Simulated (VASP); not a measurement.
# Se (Im-3m) in VASP: settings compared

Aim: see how the results for Se move with the level of theory and the settings. Levels: revPBE+D3(BJ), PBE+D3(BJ), RPBE. Tasks: single point, relaxation of cell and atoms.

All numbers are computed with VASP 6.6.1; they aren't measurements. Logs are shortened: lines on timing, memory, paths and dates and some standing lists are left out, and cuts for length are marked.

## Step 1: The cell of the first run

It takes space group Im-3m (No. 229, cubic). Conventional cell: a = 3.364 Å, b = 3.364 Å, c = 3.364 Å, α = 90.00°, β = 90.00°, γ = 90.00°. Within 3.8 Å of Se (site symmetry m-3m) lie 14 Se at 2.91 to 3.36 Å.

This isn't the form of Se at room conditions, which is trigonal, of chains.

## Step 2: Single point, revPBE+D3(BJ)

File INCAR:

```
SYSTEM = Se
  PREC = Accurate
  ENCUT = 500
  EDIFF = 1E-6
  ISMEAR = 1
  SIGMA = 0.05
  LREAL = .FALSE.
  LASPH = .TRUE.
  NELM = 120
  ALGO = Normal
  ISIF = 2
  LWAVE = .FALSE.
  LCHARG = .TRUE.
  GGA = RE
  IVDW = 12
  LELF = .TRUE.
  LVHAR = .TRUE.
  NBANDS = 9
  GGA_COMPAT = .FALSE.
```

File KPOINTS:

```
Automatic mesh
0
G
  19 19 19
  0 0 0
```

File POSCAR:

```
Se
1.0
    2.9131219951     -0.0000000161     -0.0000000279
   -0.9710406498      2.7465177616     -0.0000000279
   -0.9710406498     -1.3732588405      2.3785541767
Se
1
Direct
    0.0000000000      0.0000000000      0.0000000000
```

Potentials or basis: VASP PAW PBE potentials, release 64 (Se).

Launch:

```console
$ cat potpaw_PBE.64/Se/POTCAR > POTCAR
$ mpirun -np 1 vasp_std > vasp.out
```

OUTCAR:

```text
SYSTEM = Se
   PREC = Accurate
   ENCUT = 500
   EDIFF = 1E-6
   ISMEAR = 1
   LREAL = .FALSE.
   LASPH = .TRUE.
   NELM = 120
   ISIF = 2
   GGA = RE
   IVDW = 12
 IVDW          = 12

 ion  position               nearest neighbor table
   1  0.000  0.000  0.000-

  LATTYP: Found a body centered cubic cell.
 ALAT       =     3.3637835361

  Lattice vectors:

 A1 = (   2.9131219951,  -0.0000000161,  -0.0000000279)
 A2 = (  -0.9710406498,   2.7465177616,  -0.0000000279)
 A3 = (  -0.9710406498,  -1.3732588405,   2.3785541767)

Analysis of symmetry for initial positions (statically):
=====================================================================
 Subroutine PRICEL returns:
 Original cell was already a primitive cell.

 Routine SETGRP: Setting up the symmetry group for a
 body centered cubic supercell.

 Subroutine GETGRP returns: Found 48 space group operations
 (whereof 48 operations were pure point group operations)
 out of a pool of 48 trial point group operations.

The static configuration has the point symmetry O_h .

Analysis of symmetry for dynamics (positions and initial velocities):
=====================================================================
 Subroutine PRICEL returns:
 Original cell was already a primitive cell.

 Routine SETGRP: Setting up the symmetry group for a
 body centered cubic supercell.

 Subroutine GETGRP returns: Found 48 space group operations
 (whereof 48 operations were pure point group operations)
 out of a pool of 48 trial point group operations.

The dynamic configuration has the point symmetry O_h .

 Subroutine INISYM returns: Found 48 space group operations
 (whereof 48 operations are pure point group operations),
 and found     1 'primitive' translations

----------------------------------------------------------------------------------------

                                     Primitive cell

  volume of cell :      19.0307

  direct lattice vectors                    reciprocal lattice vectors
     2.913121995 -0.000000016 -0.000000028     0.343274332  0.121365804  0.210211732
    -0.971040650  2.746517762 -0.000000028     0.000000004  0.364097412  0.210211732
    -0.971040650 -1.373258840  2.378554177     0.000000004  0.000000006  0.420423475

  length of vectors
     2.913121995  2.913121995  2.913121995     0.420423475  0.420423475  0.420423475

  position of ions in fractional coordinates (direct lattice)
     0.000000000  0.000000000  0.000000000

  ion indices of the primitive-cell ions
   primitive index   ion index
[... 79 lines left out ...]
   ISIF   =      2    stress and relaxation
   ISYM   =      2    0-nonsym 1-usesym 2-fastsym
   POTIM  = 0.5000    time-step for ionic-motion
   TEBEG  =    0.0;   TEEND  =   0.0 temperature during run
   PSTRESS=    0.0 pullay stress
   NELECT =       6.0000    total number of electrons
   NUPDOWN=      -1.0000    fix difference up-down
   EMIN   =  10.00;   EMAX   =-10.00  energy-range for DOS
   EFERMI =   0.00;   METHOD = LEGACY
   ISMEAR =     1;   SIGMA  =   0.05  broadening in eV -4-tet -1-fermi 0-gaus
   EFERMI_NEDOS =   21; number of points for ismear=-14 and -15
   IALGO  =     38    algorithm
   IMIX   =      4    mixing-type and parameters
     AMIX     =   0.40;   BMIX     =  1.00
     AMIX_MAG =   1.60;   BMIX_MAG =  1.00
  volume/ion in A,a.u.               =      19.03       128.43
  Fermi-wavevector in a.u.,A,eV,Ry     =   1.114227  2.105585 16.891673  1.241503
  Thomas-Fermi vector in A             =   2.250820
   LORBIT       =      0    0 simple, 1 ext, 2 COOP (PROOUT), +10 PAW based schemes
   GGA     = RE    functional components
   LHFCALC =     F    Hartree Fock is set to
   AEXX    =    0.0000 exact exchange contribution
   IVDW    =    12    specifies the selected vdW correction
   LEPSILON=     F    determine dielectric tensor
   LRPA    =     F    only Hartree local field effects (RPA)
 non-spin polarized calculation
 Methfessel and Paxton  Order N= 1 SIGMA  =   0.05
  energy-cutoff  :      500.00
  volume of cell :       19.03
 maximum number of plane-waves:       493
 NGX is ok and might be reduce to    24

 number of electron       6.0000001 magnetization

 Free energy of the ion-electron system (eV)
  ---------------------------------------------------
  ext. energy  EPLUGINS =         0.00000000
  ---------------------------------------------------
  free energy    TOTEN  =        -2.52375586 eV

  energy without entropy =       -2.52358186  energy(sigma->0) =       -2.52369786

 E-fermi :   6.4219     XC(G=0): -10.8644

 val. band max:        6.4214934107   @ k =   0.3158   0.3158   0.0526
 cond. band min:       6.4409734602   @ k =  -0.4211   0.4211   0.0526
 fundamental gap:      0.0194800495
 Fermi energy:         6.4219240675

 k-point     1 :       0.0000    0.0000    0.0000
  band No.  band energies     occupation
      1     -10.3154      2.00000
      2       9.7273      0.00000
      3       9.7273      0.00000
      4       9.7273      0.00000
      5      18.5139      0.00000
      6      18.9267      0.00000
      7      18.9267      0.00000
      8      18.9267      0.00000
      9      22.0758      0.00000
[... 265 lines left out ...]
 k-point    24 :       0.3158    0.1053    0.0000
  band No.  band energies     occupation
      1      -7.3811      2.00000
      2       1.1197      2.00000
      3       5.9678      2.00000
      4       8.2929      0.00000
      5      14.6445      0.00000
      6      16.1857      0.00000
      7      20.9379      0.00000
      8      25.0507      0.00000
      9      25.2637      0.00000

 [... further k-points ...]

------------------------ aborting loop because EDIFF is reached ----------------------------------------

 Edisp (eV)   -0.89405

 E8    (eV) :    -0.6094

  FORCE on cell =-STRESS in cart. coord.  units (eV):
  Direction    XX          YY          ZZ          XY          YZ          ZX
  --------------------------------------------------------------------------------------
  -------------------------------------------------------------------------------------
  Total      -0.00226    -0.00226    -0.00226    -0.00000    -0.00000    -0.00000
  in kB      -0.19009    -0.19009    -0.19009    -0.00000    -0.00000    -0.00000
  external pressure =       -0.19 kB  Pullay stress =        0.00 kB

 VOLUME and BASIS-vectors are now :
 -----------------------------------------------------------------------------
  energy-cutoff  :      500.00
  volume of cell :       19.03
      direct lattice vectors                 reciprocal lattice vectors
     2.913121995 -0.000000016 -0.000000028     0.343274332  0.121365804  0.210211732
    -0.971040650  2.746517762 -0.000000028     0.000000004  0.364097412  0.210211732
    -0.971040650 -1.373258840  2.378554177     0.000000004  0.000000006  0.420423475

 POSITION                                       TOTAL-FORCE (eV/Angst)
 -----------------------------------------------------------------------------------
      0.00000      0.00000      0.00000         0.000000     -0.000000      0.000000
 -----------------------------------------------------------------------------------
    total drift:                               -0.000000      0.000000     -0.000000

  FREE ENERGIE OF THE ION-ELECTRON SYSTEM (eV)
  ---------------------------------------------------
  free  energy   TOTEN  =        -3.4178039914 eV

  energy  without entropy=       -3.4176299891  energy(sigma->0) =       -3.41774599
```

stdout:

```text
POSCAR found type information on POSCAR Se
 POSCAR found :  1 types and       1 ions
 scaLAPACK will be used
 -----------------------------------------------------------------------------
|                                                                             |
|                                                                             |
|     You enforced a specific xc type in the INCAR file but a different       |
|     I HOPE YOU KNOW WHAT YOU ARE DOING!                                     |
|                                                                             |
 -----------------------------------------------------------------------------

 LDA part: xc-table for (Slater+PW92), standard interpolation
 POSCAR, INCAR and KPOINTS ok, starting setup
 FFT: planning ... GRIDC
 FFT: planning ... GRID_SOFT
 FFT: planning ... GRID
 WAVECAR not read
 entering main loop
```

Wall time 76 s (1 thread of Intel Xeon 8259CL, shared host); peak memory 0.14 GiB.

What came out:

```
Free energy                : -3.4178 eV
Pressure                   : 0.0 GPa
Band gap on the k mesh     : zero (bands 3 and 4 overlap by 6.77 eV)
Dispersion energy per atom : -0.894 eV
```

Caveat: the PAW data sets were made with another functional, which shifts forces and pressure a little.

## Step 3: Single point, PBE+D3(BJ)

This run uses another cell than the first one, of 19.51 Å³/atom.

File INCAR:

```
SYSTEM = Se
PREC     = Accurate       ! precision mode
ENCUT    = 500            ! plane-wave cutoff, eV
EDIFF    = 1E-6           ! SCF threshold, eV
ISMEAR   = 1              ! smearing method
SIGMA    = 0.05           ! smearing width, eV
LREAL    = .FALSE.        ! projectors in reciprocal space
LASPH    = .TRUE.         ! aspherical terms in the spheres
NELM     = 120            ! most SCF steps
ALGO     = Normal         ! electronic algorithm
ISIF     = 2              ! what is computed and relaxed
LWAVE    = .FALSE.        ! write WAVECAR
LCHARG   = .TRUE.         ! write CHGCAR
GGA      = PE             ! functional
IVDW     = 12             ! dispersion correction
LELF     = .TRUE.         ! ELF
LVHAR    = .TRUE.       
NBANDS   = 9              ! bands
GGA_COMPAT= .FALSE.
```

KPOINTS is that of step 2.

File POSCAR:

```
Se
1.0
    2.9375543161     -0.0000000163     -0.0000000282
   -0.9791847567      2.7695527748     -0.0000000282
   -0.9791847567     -1.3847763467      2.3985030835
Se
1
Direct
    0.0000000000      0.0000000000      0.0000000000
```

Potentials or basis: VASP PAW PBE potentials, release 64 (Se).

Launch:

```console
$ cat potpaw_PBE.64/Se/POTCAR > POTCAR
$ mpirun -np 1 vasp_std > vasp.out
```

It took 63 s on 1 thread of Intel Xeon 8259CL, shared host; peak memory 0.14 GiB.

Results (log left out):

| Quantity | Value |
| --- | --- |
| Free energy | -3.3562 eV |
| Pressure | 0.0 GPa |
| Band gap on the k mesh | zero (bands 3 and 4 overlap by 6.52 eV) |
| Dispersion energy per atom | -0.446 eV |

Levels at points of the mesh, in eV from the Fermi level:
| k point | band 1 | band 2 | band 3 | band 4 | band 5 | band 6 | band 7 |
| --- | --- | --- | --- | --- | --- | --- | --- |
| (0.00, 0.00, 0.00) | -16.50 | 3.17 | 3.17 | 3.17 | 11.68 | 12.48 | 12.48 |

## Step 4: Single point, RPBE

This run uses another cell than the first one, of 20.92 Å³/atom.

File INCAR:

```
SYSTEM = Se
PREC = Accurate ; ENCUT = 500
EDIFF = 1E-6 ; ISMEAR = 1
SIGMA = 0.05 ; LREAL = .FALSE.
LASPH = .TRUE. ; NELM = 120
ALGO = Normal ; ISIF = 2
LWAVE = .FALSE. ; LCHARG = .FALSE.
GGA = RP ; NBANDS = 9
GGA_COMPAT = .FALSE.
```

File KPOINTS:

```
regular mesh
0
G
  19 19 19
  0 0 0
```

File POSCAR:

```
Se
1.0
    3.0065784481     -0.0000000166     -0.0000000288
   -1.0021928003      2.8346293507     -0.0000000288
   -1.0021928003     -1.4173146337      2.4548610520
Se
1
Direct
    0.0000000000      0.0000000000      0.0000000000
```

Launch:

```console
$ cat potpaw_PBE.64/Se/POTCAR > POTCAR
$ mpirun -np 1 vasp_std > vasp.out
```

It took 62 s on 1 thread of Intel Xeon 8259CL, shared host; peak memory 0.13 GiB.

Results (log left out):

```
Free energy            : -2.5077 eV
Pressure               : 0.0 GPa
Band gap on the k mesh : zero (bands 3 and 4 overlap by 5.91 eV)
```

Levels at points of the mesh, in eV from the Fermi level:
| k point | band 1 | band 2 | band 3 | band 4 | band 5 | band 6 |
| --- | --- | --- | --- | --- | --- | --- |
| (0.00, 0.00, 0.00) | -15.85 | 2.82 | 2.82 | 2.82 | 10.85 | 12.30 |

Caveat: the PAW data sets were made with another functional, which shifts forces and pressure a little.

## Step 5: Relaxation of cell and atoms, RPBE

This run uses another cell than the first one, of 11.07 Å³/atom.

File INCAR:

```
SYSTEM = Se
PREC     = Accurate       ! precision mode
ENCUT    = 500            ! plane-wave cutoff, eV
EDIFF    = 1E-7           ! SCF threshold, eV
ISMEAR   = 1              ! smearing method
SIGMA    = 0.05           ! smearing width, eV
LREAL    = .False.        ! projectors in reciprocal space
LASPH    = .True.         ! aspherical terms in the spheres
NELM     = 120            ! most SCF steps
ALGO     = Normal         ! electronic algorithm
ISIF     = 3              ! what is computed and relaxed
LWAVE    = .False.        ! write WAVECAR
LCHARG   = .False.        ! write CHGCAR
GGA      = RP             ! functional
IBRION   = 2              ! ionic algorithm
NSW      = 80             ! ionic steps
EDIFFG   = -0.005         ! ionic threshold
GGA_COMPAT= .False.      
NELMIN   = 4
```

File KPOINTS:

```
Automatic mesh
0
Gamma
  19 19 19
  0 0 0
```

File POSCAR:

```
Se
1.0
    2.4314530000      0.0000000000      0.0000000000
   -0.8104843079      2.2923958816      0.0000000000
   -0.8104843079     -1.1461978869      1.9852731001
Se
1
Direct
    0.0000000000      0.0000000000      0.0000000000
```

Launch:

```console
$ cat potpaw_PBE.64/Se/POTCAR > POTCAR
$ mpirun -np 1 vasp_std > vasp.out
```

It took 2.5 min on 1 thread of Intel Xeon 8259CL, shared host; peak memory 0.1 GiB.

The run converged. Its results:

* Free energy: -2.5052 eV
* Relaxed volume: 20.92 Å³/atom
* Relaxed cell: a = 3.007 Å, b = 3.007 Å, c = 3.007 Å, α = 109.47°, β = 109.47°, γ = 109.47°
* Space group after relaxing (to 0.1 Å): Im-3m (No. 229)
* Energy gained by relaxing: 3020.8 meV/atom
* Ionic steps: 8
* Pressure after relaxing: 0.0 GPa
* Band gap on the k mesh: zero (bands 3 and 4 overlap by 5.91 eV)

The path:
| step | energy change (eV) | largest force (eV/Å) | pressure (GPa) | volume (Å³) |
| --- | --- | --- | --- | --- |
| 1 | 0.0000 | 0.0000 | 175.12 | 11.07 |
| 2 | -1.8664 | 0.0000 | -7.40 | 43.94 |
| 3 | -3.0106 | 0.0000 | -2.91 | 21.99 |
| 4 | -3.0170 | 0.0000 | -1.84 | 21.56 |
| 5 | -3.0208 | 0.0000 | 0.11 | 20.89 |
| 6 | -3.0204 | 0.0000 | -0.62 | 21.13 |
| 7 | -3.0208 | 0.0000 | 0.06 | 20.90 |
| 8 | -3.0208 | 0.0000 | 0.00 | 20.92 |

Final structure:
```
Se
1.0
     3.00655    0.00000    0.00000
    -1.00218    2.83460    0.00000
    -1.00218   -1.41730    2.45484
Se
1
Direct
  0.00000 0.00000 0.00000
```

Levels at points of the mesh, in eV from the Fermi level:
| k point | band 1 | band 2 | band 3 | band 4 | band 5 | band 6 |
| --- | --- | --- | --- | --- | --- | --- |
| (0.00, 0.00, 0.00) | -15.85 | 2.82 | 2.82 | 2.82 | 10.85 | 12.30 |

Caveat: the volume moved by over 15 % at a fixed basis, so the end points are rough; the PAW data sets were made with another functional, which shifts forces and pressure a little. Zero-point motion and thermal expansion aren't in these numbers.

## Step 6: Overview

| task | level | cell | gap on the mesh (eV) | pressure (GPa) |
| --- | --- | --- | --- | --- |
| single point | revPBE+D3(BJ) | a = 2.913 Å, angles 109.5°, 1 atom | none | 0.0 |
| single point | PBE+D3(BJ) | a = 2.938 Å, angles 109.5°, 1 atom | none | 0.0 |
| single point | RPBE | a = 3.007 Å, angles 109.5°, 1 atom | none | 0.0 |
| relaxation of cell and atoms | RPBE | relaxed from a = 2.431 Å, angles 109.5°, 1 atom | none | 0.0 |

Alike in all rows: potentials or basis VASP PAW PBE potentials, release 64 (Se); no spin polarisation; k mesh 19 × 19 × 19; cutoff (eV) 500; smearing methfessel-paxton 0.05 eV.

Caveats: the PAW data sets were made with another functional, which shifts forces and pressure a little (at least some runs); the volume moved by over 15 % at a fixed basis, so the end points are rough (at least some runs).

Absolute energies hang on the potentials; compare differences alone.
